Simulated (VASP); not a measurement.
# Te2W in VASP: single point with PBEsol+D3(BJ)

Aim: the single point of Te2W with PBEsol+D3(BJ).

All numbers are computed with VASP 6.6.1; they aren't measurements. Logs are shortened: lines on timing, memory, paths and dates and some standing lists are left out, and cuts for length are marked.

## Step 1: The cell of the first run

The cell holds a slab with vacuum, 3 atoms: a = 3.385 Å, b = 3.385 Å, c = 24.700 Å, α = 90.00°, β = 90.00°, γ = 120.00°.

## Step 2: Single point, PBEsol+D3(BJ)

INCAR reads:

```
ALGO = Normal
DIPOL = 0.5 0.5 0.384
EDIFF = 1E-6
ENCUT = 400
GGA = PS
GGA_COMPAT = F
IDIPOL = 3
ISIF = 2
ISMEAR = 0
IVDW = 12
LASPH = T
LCHARG = F
LDIPOL = T
LREAL = F
LWAVE = F
NBANDS = 20
NELM = 120
NELMDL = -8
PREC = Accurate
SIGMA = 0.04
```

KPOINTS reads:

```
k-points
0
Gamma
  12 12 1
```

POSCAR reads:

```
Te2W
1.0
    3.3851502384      0.0000000000      0.0000000000
   -1.6925751192      2.9316261021      0.0000000000
    0.0000000000      0.0000000000     24.7000000000
Te W
2 1
Direct
    0.6666666667      0.3333333333      0.3087269669
    0.6666666667      0.3333333333      0.4589644525
    0.3333333333      0.6666666667      0.3836953184
```

Potentials or basis: VASP PAW PBE potentials, release 64 (Te, W_sv).

Launch:

```sh
$ cat potpaw_PBE.64/Te/POTCAR potpaw_PBE.64/W_sv/POTCAR > POTCAR
$ mpirun -np 1 vasp_std > vasp.out
```

OUTCAR:

```text
EDIFF = 1E-6
   ENCUT = 400
   GGA = PS
   ISIF = 2
   ISMEAR = 0
   IVDW = 12
   LASPH = T
   LREAL = F
   NELM = 120
   NELMDL = -8
   PREC = Accurate
 IVDW          = 12

 ion  position               nearest neighbor table
   1  0.667  0.333  0.309-   3 2.69   3 2.69   3 2.69
   2  0.667  0.333  0.459-   3 2.70   3 2.70   3 2.70
   3  0.333  0.667  0.384-   1 2.69   1 2.69   1 2.69   2 2.70   2 2.70   2 2.70

  LATTYP: Found a hexagonal cell.
 ALAT       =     3.3851502384
 C/A-ratio  =     7.2965742317

  Lattice vectors:

 A1 = (   3.3851502384,   0.0000000000,   0.0000000000)
 A2 = (  -1.6925751192,   2.9316261021,   0.0000000000)
 A3 = (   0.0000000000,   0.0000000000,  24.7000000000)

Analysis of symmetry for initial positions (statically):
=====================================================================
 Subroutine PRICEL returns:
 Original cell was already a primitive cell.

 Routine SETGRP: Setting up the symmetry group for a
 hexagonal supercell.

 Subroutine GETGRP returns: Found  6 space group operations
 (whereof  6 operations were pure point group operations)
 out of a pool of 24 trial point group operations.

The static configuration has the point symmetry C_3v.

Analysis of symmetry for dynamics (positions and initial velocities):
=====================================================================
 Subroutine PRICEL returns:
 Original cell was already a primitive cell.

 Routine SETGRP: Setting up the symmetry group for a
 hexagonal supercell.

 Subroutine GETGRP returns: Found  6 space group operations
 (whereof  6 operations were pure point group operations)
 out of a pool of 24 trial point group operations.

The dynamic configuration has the point symmetry C_3v.

 Subroutine INISYM returns: Found  6 space group operations
 (whereof  6 operations are pure point group operations),
 and found     1 'primitive' translations

----------------------------------------------------------------------------------------

                                     Primitive cell

  volume of cell :     245.1227

  direct lattice vectors                    reciprocal lattice vectors
     3.385150238  0.000000000  0.000000000     0.295407864  0.170553810  0.000000000
    -1.692575119  2.931626102  0.000000000     0.000000000  0.341107619  0.000000000
     0.000000000  0.000000000 24.700000000     0.000000000  0.000000000  0.040485830

  length of vectors
     3.385150238  3.385150238 24.700000000     0.341107619  0.341107619  0.040485830

  position of ions in fractional coordinates (direct lattice)
     0.666666667  0.333333333  0.308726967
     0.666666667  0.333333333  0.458964452
     0.333333333  0.666666667  0.383695318

  ion indices of the primitive-cell ions
   primitive index   ion index
                 1           1
                 2           2
                 3           3

----------------------------------------------------------------------------------------

 KPOINTS: k-points

Automatic generation of k-mesh.
 Grid dimensions read from file:
 generate k-points for:   12   12    1

 Generating k-lattice:

  Cartesian coordinates                     Fractional coordinates (reciprocal lattice)
     0.024617322  0.014212817  0.000000000     0.083333333  0.000000000  0.000000000
     0.000000000  0.028425635  0.000000000     0.000000000  0.083333333  0.000000000
     0.000000000  0.000000000  0.040485830     0.000000000  0.000000000  1.000000000

  Length of vectors
     0.028425635  0.028425635  0.040485830

  Shift w.r.t. Gamma in fractional coordinates (k-lattice)
     0.000000000  0.000000000  0.000000000

 Subroutine IBZKPT returns following result:
 ===========================================

 Found     19 irreducible k-points:

 Following reciprocal coordinates:
            Coordinates               Weight
  0.000000  0.000000  0.000000      1.000000
  0.083333 -0.000000  0.000000      6.000000
  0.166667 -0.000000  0.000000      6.000000
  0.250000 -0.000000  0.000000      6.000000
  0.333333  0.000000  0.000000      6.000000
  0.416667 -0.000000  0.000000      6.000000
[... 11 lines left out ...]
  0.333333  0.250000  0.000000     12.000000
  0.333333  0.333333  0.000000      2.000000
   k-points           NKPTS =     19   k-points in BZ     NKDIM =     19   number of bands    NBANDS=     20
   number of dos      NEDOS =    301   number of ions     NIONS =      3
   total plane-waves  NPLWV =  93312
   dimension x,y,z NGX =    24 NGY =   24 NGZ =  162
   dimension x,y,z NGXF=    48 NGYF=   48 NGZF=  324
   ions per type =               2   1
   NGX,Y,Z   is equivalent  to a cutoff of  11.79, 11.79, 10.90 a.u.
   NGXF,Y,Z  is equivalent  to a cutoff of  23.57, 23.57, 21.81 a.u.
 SYSTEM =  unknown system
   PREC   = accura    normal or accurate (medium, high low for compatibility)
   ISTART =      0    job   : 0-new  1-cont  2-samecut
   ICHARG =      2    charge: 1-file 2-atom 10-const
   ISPIN  =      1    spin polarized calculation?
   LNONCOLLINEAR =      F non collinear calculations
   LSORBIT =      F    spin-orbit coupling
   LASPH  =      T    aspherical Exc in radial PAW
   ENCUT  =  400.0 eV  29.40 Ry    5.42 a.u.   5.52  5.52 40.28*2*pi/ulx,y,z
   NELM   =    120;   NELMIN=  2; NELMDL= -8     # of ELM steps
   EDIFF  = 0.1E-05   stopping-criterion for ELM
   LREAL  =      F    real-space projection
   EDIFFG = 0.1E-04   stopping-criterion for IOM
   NSW    =      0    number of steps for IOM
   IBRION =     -1    ionic relax: 0-MD 1-quasi-New 2-CG
   NFREE  =      0    steps in history (QN), initial steepest desc. (CG)
   ISIF   =      2    stress and relaxation
   ISYM   =      2    0-nonsym 1-usesym 2-fastsym
   POTIM  = 0.5000    time-step for ionic-motion
   TEBEG  =    0.0;   TEEND  =   0.0 temperature during run
   PSTRESS=    0.0 pullay stress
   NELECT =      26.0000    total number of electrons
   NUPDOWN=      -1.0000    fix difference up-down
   EMIN   =  10.00;   EMAX   =-10.00  energy-range for DOS
   EFERMI =   0.00;   METHOD = LEGACY
   ISMEAR =     0;   SIGMA  =   0.04  broadening in eV -4-tet -1-fermi 0-gaus
   EFERMI_NEDOS =   21; number of points for ismear=-14 and -15
   IALGO  =     38    algorithm
   IMIX   =      4    mixing-type and parameters
     AMIX     =   0.40;   BMIX     =  1.00
     AMIX_MAG =   1.60;   BMIX_MAG =  1.00
  volume/ion in A,a.u.               =      81.71       551.39
  Fermi-wavevector in a.u.,A,eV,Ry     =   0.774946  1.464436  8.170861  0.600541
  Thomas-Fermi vector in A             =   1.877110
   LORBIT       =      0    0 simple, 1 ext, 2 COOP (PROOUT), +10 PAW based schemes
   GGA     = PS    functional components
   LHFCALC =     F    Hartree Fock is set to
   AEXX    =    0.0000 exact exchange contribution
   IVDW    =    12    specifies the selected vdW correction
   LEPSILON=     F    determine dielectric tensor
   LRPA    =     F    only Hartree local field effects (RPA)
 non-spin polarized calculation
 Gauss-broadening in eV      SIGMA  =   0.04
  energy-cutoff  :      400.00
  volume of cell :      245.12
 maximum number of plane-waves:      4533
 NGX is ok and might be reduce to    24
   NGX = 11   NGY = 11   NGZ = 81

 number of electron      26.0000005 magnetization

 dipolmoment           0.000000      0.000000     -0.000497 electrons x Angstroem

 Free energy of the ion-electron system (eV)
  ---------------------------------------------------
  ext. energy  EPLUGINS =         0.00000000
  ---------------------------------------------------
  free energy    TOTEN  =       -20.95463830 eV

  energy without entropy =      -20.95463830  energy(sigma->0) =      -20.95463830

 E-fermi :  -0.6738     XC(G=0):  -3.5945

 val. band max:       -0.8574229611   @ k =   0.3333   0.3333   0.0000
 cond. band min:       0.3770858789   @ k =   0.1667   0.1667   0.0000
 fundamental gap:      1.2345088399
 Fermi energy:        -0.6737526007

 k-point     1 :       0.0000    0.0000    0.0000
  band No.  band energies     occupation
      1     -74.5604      2.00000
      2     -38.8803      2.00000
      3     -38.6980      2.00000
      4     -38.6980      2.00000
      5     -14.4194      2.00000
      6     -13.2864      2.00000
[... 12 lines left out ...]
     19       3.4096      0.00000
     20       3.9584      0.00000

 k-point     2 :       0.0833   -0.0000    0.0000
  band No.  band energies     occupation
      1     -74.5600      2.00000
      2     -38.8780      2.00000
      3     -38.7095      2.00000
      4     -38.7007      2.00000
      5     -14.3000      2.00000
      6     -13.2043      2.00000
[... 12 lines left out ...]
     19       3.5455      0.00000
     20       4.0961      0.00000

 k-point     3 :       0.1667   -0.0000    0.0000
  band No.  band energies     occupation
      1     -74.5588      2.00000
      2     -38.8717      2.00000
      3     -38.7406      2.00000
      4     -38.7081      2.00000
      5     -13.9505      2.00000
      6     -12.9639      2.00000
[... 12 lines left out ...]
     19       3.9311      0.00000
     20       4.4453      0.00000

 k-point     4 :       0.2500   -0.0000    0.0000
  band No.  band energies     occupation
      1     -74.5571      2.00000
      2     -38.8632      2.00000
      3     -38.7829      2.00000
      4     -38.7182      2.00000
      5     -13.4004      2.00000
      6     -12.5882      2.00000
[... 12 lines left out ...]
     19       4.5264      0.00000
     20       4.9781      0.00000

 k-point     5 :       0.3333    0.0000    0.0000
  band No.  band energies     occupation
      1     -74.5554      2.00000
      2     -38.8546      2.00000
      3     -38.8249      2.00000
      4     -38.7283      2.00000
      5     -12.7148      2.00000
      6     -12.1314      2.00000
[... 12 lines left out ...]
     19       5.0056      0.00000
     20       5.0455      0.00000

 k-point     6 :       0.4167   -0.0000    0.0000
  band No.  band energies     occupation
      1     -74.5541      2.00000
      2     -38.8554      2.00000
      3     -38.8483      2.00000
      4     -38.7356      2.00000
      5     -12.0471      2.00000
      6     -11.7126      2.00000
[... 12 lines left out ...]
     19       4.9024      0.00000
     20       5.2898      0.00000

 k-point     7 :       0.5000   -0.0000    0.0000
  band No.  band energies     occupation
      1     -74.5537      2.00000
      2     -38.8665      2.00000
      3     -38.8460      2.00000
      4     -38.7383      2.00000
      5     -11.7336      2.00000
      6     -11.5308      2.00000
[... 12 lines left out ...]
     19       4.8989      0.00000
     20       5.6333      0.00000
[... 162 lines left out ...]
 k-point    15 :       0.3333    0.1667    0.0000
  band No.  band energies     occupation
      1     -74.5537      2.00000
      2     -38.8460      2.00000
      3     -38.8453      2.00000
      4     -38.7599      2.00000
      5     -11.8230      2.00000
      6     -11.5566      2.00000
[... 12 lines left out ...]
     19       5.8245      0.00000
     20       5.9768      0.00000

 k-point    16 :       0.4167    0.1667    0.0000
  band No.  band energies     occupation
      1     -74.5533      2.00000
      2     -38.8527      2.00000
      3     -38.8440      2.00000
      4     -38.7645      2.00000
      5     -11.5421      2.00000
      6     -11.3901      2.00000
[... 12 lines left out ...]
     19       5.9912      0.00000
     20       6.0456      0.00000

 k-point    17 :       0.2500    0.2500    0.0000
  band No.  band energies     occupation
      1     -74.5537      2.00000
      2     -38.8460      2.00000
      3     -38.8353      2.00000
      4     -38.7701      2.00000
      5     -11.8509      2.00000
      6     -11.5650      2.00000
[... 12 lines left out ...]
     19       5.5094      0.00000
     20       6.1168      0.00000

 k-point    18 :       0.3333    0.2500    0.0000
  band No.  band energies     occupation
      1     -74.5531      2.00000
      2     -38.8428      2.00000
      3     -38.8374      2.00000
      4     -38.7870      2.00000
      5     -11.4321      2.00000
      6     -11.3053      2.00000
[... 12 lines left out ...]
     19       5.0349      0.00000
     20       6.1597      0.00000

 k-point    19 :       0.3333    0.3333    0.0000
  band No.  band energies     occupation
      1     -74.5528      2.00000
      2     -38.8417      2.00000
      3     -38.8237      2.00000
      4     -38.8077      2.00000
      5     -11.2788      2.00000
      6     -11.2056      2.00000
[... 12 lines left out ...]
     19       4.4943      0.00000
     20       6.1680      0.00000

------------------------ aborting loop because EDIFF is reached ----------------------------------------

 vacuum level on the upper side and lower side of the slab       (xc-potential included)        -0.011        -0.002

 Edisp (eV)   -1.11998

 E8    (eV) :    -0.8064

  FORCE on cell =-STRESS in cart. coord.  units (eV):
  Direction    XX          YY          ZZ          XY          YZ          ZX
  --------------------------------------------------------------------------------------
  -------------------------------------------------------------------------------------
  Total       1.48797     1.48797    -0.09938     0.00000     0.00000     0.00000
  in kB       9.72570     9.72570    -0.64959     0.00000     0.00000     0.00000
  external pressure =        6.27 kB  Pullay stress =        0.00 kB

 VOLUME and BASIS-vectors are now :
 -----------------------------------------------------------------------------
  energy-cutoff  :      400.00
  volume of cell :      245.12
      direct lattice vectors                 reciprocal lattice vectors
     3.385150238  0.000000000  0.000000000     0.295407864  0.170553810  0.000000000
    -1.692575119  2.931626102  0.000000000     0.000000000  0.341107619  0.000000000
     0.000000000  0.000000000 24.700000000     0.000000000  0.000000000  0.040485830

 POSITION                                       TOTAL-FORCE (eV/Angst)
 -----------------------------------------------------------------------------------
      1.69258      0.97721      7.62556         0.000000     -0.000000     -0.026449
      1.69258      0.97721     11.33642         0.000000      0.000000     -0.066822
     -0.00000      1.95442      9.47727        -0.000000      0.000000      0.093271
 -----------------------------------------------------------------------------------
    total drift:                                0.000000      0.000000      0.000226

  FREE ENERGIE OF THE ION-ELECTRON SYSTEM (eV)
  ---------------------------------------------------
  free  energy   TOTEN  =       -22.0746135367 eV

  energy  without entropy=      -22.0746135367  energy(sigma->0) =      -22.07461354

 vacuum level on the upper side and lower side of the slab         3.796         3.805
```

It took 1.7 min on 1 thread of Intel Xeon 8481C, shared host; peak memory 0.33 GiB.

What came out:

```yaml
Free_energy: -22.0746 eV
Largest_force: 0.093 eV/Å
Band_gap_on_the_k_mesh: 1.23 eV (least direct gap 1.62 eV)
Dispersion_energy_per_atom: -0.373 eV
```

Forces on the atoms (eV/Å):
```
Te   0.000  0.000 -0.026
Te   0.000  0.000 -0.067
W    0.000  0.000  0.093
```

Caveat: the PAW data sets were made with another functional, which shifts forces and pressure a little; spin-orbit coupling is left out, which moves the levels of the heavy elements.
